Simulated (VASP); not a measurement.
Input of a VASP 6.6.1 run:

Contents of INCAR:

```
PREC     = Accurate       # precision mode
ENCUT    = 520            # plane-wave cutoff, eV
EDIFF    = 1E-6           # SCF threshold, eV
ISMEAR   = -1             # smearing method
SIGMA    = 0.15           # smearing width, eV
LREAL    = False          # projectors in reciprocal space
LASPH    = True           # aspherical terms in the spheres
NELM     = 100            # most SCF steps
ALGO     = Fast           # electronic algorithm
ISIF     = 2              # what is computed and relaxed
LWAVE    = False          # write WAVECAR
LCHARG   = True           # write CHGCAR
GGA      = PE             # functional
LELF     = True           # ELF
LVHAR    = True         
NBANDS   = 30             # bands
```

KPOINTS

```
Automatic mesh
0
Gamma
  12 12 4
```

Contents of POSCAR:

```
La
1.0
    3.7735298964      0.0000000000      0.0000000000
   -1.8867649482      3.2679727522      0.0000000000
    0.0000000000      0.0000000000     12.1518317850
La
4
Direct
    0.0000000000      0.0000000000      0.0000000000
    0.0000000000      0.0000000000      0.5000000000
    0.3333333333      0.6666666667      0.2500000000
    0.6666666667      0.3333333333      0.7500000000
```

Potentials or basis: VASP PAW PBE potentials, release 64 (La).

Run with:

```console
$ cat potpaw_PBE.64/La/POTCAR > POTCAR
$ mpirun -np 1 vasp_std > vasp.out
```

(1) What does it give for the pressure?

(2) Predict the band gap on the k mesh.

## Answers

(1) 0.1 GPa.

(2) zero (bands 22 and 23 overlap by 1.09 eV).

Caveat: spin-orbit coupling is left out, which moves the levels of the heavy elements.

Run time: the PBE single point behind this (4 atoms in its input) took 40 min (wall time) on one MPI rank of Intel Xeon 8259CL. The host was shared with other jobs, which can slow a run.
